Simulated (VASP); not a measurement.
Here is a VASP 6.6.1 calculation.

The input INCAR:

```
ALGO = Normal
EDIFF = 1E-6
ENCUT = 520
GGA = PE
GGA_COMPAT = False
ISIF = 2
ISMEAR = -1
ISPIN = 2
LASPH = True
LCHARG = True
LELF = True
LORBIT = 11
LREAL = Auto
LVHAR = True
LWAVE = False
MAGMOM = 0 0 0 0 0 0 0 0 0 0 0 0 0.01 0 0 0 0 0 0 0 0 0.45 0 0 0 0 0 0 0 0.25 0 0 0.16
NBANDS = 94
NELM = 200
NUPDOWN = 1.0
PREC = Accurate
SIGMA = 0.01
```

The input KPOINTS:

```
k-points
0
Gamma
  1 1 1
```

Contents of POSCAR:

```
Al16N16F
1.0
    6.2595139100      0.0000000600      0.0000000000
   -3.1297570100      5.4208980300      0.0000000000
    0.0000000000      0.0000000000     10.0348065900
Al N F
16 16 1
Direct
    0.3430711671      0.1706412802      0.2468742150
    0.1600050698      0.3286580896      0.4985649654
    0.3331216174      0.1731493518      0.7478410204
    0.1689145847      0.3391056205      0.9977369180
    0.3225348770      0.6570732305      0.2537972184
    0.1559113859      0.8354813106      0.5026023127
    0.3287725354      0.6636905842      0.7438712379
    0.1830145517      0.8431335479      0.9812741194
    0.8329377506      0.1656168305      0.2479334283
    0.6617457751      0.3258926751      0.5075436138
    0.8311386979      0.1672929365      0.7536782032
    0.6709087471      0.3437882339      0.9995597733
    0.7671860218      0.6448674988      0.2709649634
    0.6555895996      0.8353221063      0.5053241390
    0.8304584421      0.6692734174      0.7496353749
    0.6605947075      0.8322015901      0.9979262590
    0.3373519180      0.1695997554      0.4459288737
    0.1682339997      0.3385007391      0.1903872270
    0.3397829561      0.1813920819      0.9370219461
    0.1593945704      0.3301666957      0.6888934967
    0.3190392252      0.6661892478      0.4451028488
    0.2823760112      0.8785000118      0.1578515725
    0.3354218968      0.6620635474      0.9295598192
    0.1640840918      0.8371642420      0.6947168276
    0.8279670484      0.1630478835      0.4414958037
    0.6825888312      0.3541330142      0.1955800525
    0.8314020553      0.1686832966      0.9485551031
    0.6675971690      0.3339795270      0.6986452541
    0.8110145917      0.6556985451      0.4594483171
    0.6417830840      0.8298414648      0.1906817020
    0.8417838928      0.6777142697      0.9437888927
    0.6627960704      0.8364036614      0.6947909696
    0.0243163071     -0.0728288928      0.2694427616
```

Potentials or basis: VASP PAW PBE potentials, release 64 (Al, N, F).

The run is started by

```bash
$ cat potpaw_PBE.64/Al/POTCAR potpaw_PBE.64/N/POTCAR potpaw_PBE.64/F/POTCAR > POTCAR
$ mpirun -np 1 vasp_gam > vasp.out
```

**Question.** What does it give for the largest force?

**Answer.** 0.419 eV/Å.

**Question.** Predict the pressure.

**Answer.** 7.4 GPa.

Stress tensor (GPa, compression positive):
```
12.57  1.53 -1.49
 1.53 12.01 -1.56
-1.49 -1.56 -2.47
```

Caveat: the k points lie up to 1.16 Å⁻¹ apart, too coarse for converged energies, forces and pressures; the total moment is fixed, so each spin has its own Fermi level and the state may be an excited one.

Cost: the PBE single point behind this (33 atoms in its input) took 2.9 min of wall time on one MPI rank of Intel Xeon 8481C. The host was shared with other jobs, which can slow a run.
